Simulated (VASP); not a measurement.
Here is a VASP 6.6.1 calculation.

File INCAR:

```
SYSTEM = IrS
  PREC = Accurate
  ENCUT = 520
  EDIFF = 1E-7
  ISMEAR = 0
  SIGMA = 0.05
  LREAL = .False.
  LASPH = .True.
  NELM = 80
  ALGO = Normal
  ISIF = 2
  LWAVE = .False.
  LCHARG = .False.
  GGA = PE
  NBANDS = 14
```

KPOINTS

```
Automatic mesh
0
Gamma
  10 10 10
  0 0 0
```

The input POSCAR:

```
IrS
1.0
   -0.0460019298      2.6443185791      2.6410904494
    2.6002730788     -0.0260524673      2.6211409869
    2.6095550942      2.6336511320     -0.0353344826
Ir S
1 1
Direct
   -0.0038400917      0.0148344192     -0.0141578096
    0.2538400917      0.2351655808      0.2641578096
```

Potentials or basis: VASP PAW PBE potentials, release 64 (Ir, S).

The run is started by

```bash
$ cat potpaw_PBE.64/Ir/POTCAR potpaw_PBE.64/S/POTCAR > POTCAR
$ mpirun -np 1 vasp_std > vasp.out
```

**Question.** What does it give for the largest force?

**Answer.** 1.127 eV/Å.

**Question.** What does it give for the pressure?

**Answer.** 0.2 GPa.

**Question.** Estimate the band gap on the k mesh.

**Answer.** Zero (an odd number of electrons rules out a gap without spin polarisation).

Stress tensor (GPa, compression positive):
```
 0.60  3.29 -3.70
 3.29 -0.51  0.14
-3.70  0.14  0.46
```

Caveat: the cell differs from its parent crystal (atoms moved at random and the cell strained at random); spin-orbit coupling is left out, which moves the levels of the heavy elements; forces of over 1 eV/Å act on the atoms, so gaps and moduli don't describe the material at rest.

The PBE single point behind this (2 atoms in its input) needed 1.7 min of wall time on one MPI rank of Intel Xeon 6975P-C (Granite Rapids). The host was shared with other jobs, which can slow a run.
